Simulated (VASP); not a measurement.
TlBr:

```xyz
2
Lattice="4.0523 0.0000 0.0000 0.0000 4.0523 0.0000 0.0000 0.0000 4.0523" Properties=species:S:1:pos:R:3 pbc="T T T"
Tl    0.0000    0.0000    0.0000
Br    2.0262    2.0262    2.0262
```

Base run:

* Program: VASP 6.6.1
* Functional: r2SCAN
* Potentials or basis: VASP PAW PBE potentials, release 64 (Tl_d, Br)
* Cutoff: 550 eV
* k mesh: 6 × 6 × 6
* Occupations: gaussian, width 0.05 eV
* Spin: no spin polarisation

Its results: band gap on the k mesh 2.43 eV; pressure -0.9 GPa.

Question: The run is repeated on the same cell with these changes: functional from r2SCAN to PBE; cutoff from 550 eV to 500 eV. What comes out?

Answer: Band gap on the k mesh 2.00 eV; pressure 0.0 GPa.

Caveats: spin-orbit coupling is left out, which moves the levels of the heavy elements; the PAW data sets were made with another functional, which shifts forces and pressure a little (at least some runs).

A k mesh can miss the band edges.

Wall-clock times with 2 atoms in the input: PBE single point, 13 s; r2SCAN single point, 31 s. They ran on one MPI rank of Intel Xeon 6975P-C (Granite Rapids). Each time covers all that its run computed. The hosts were shared with other jobs, which can slow a run.
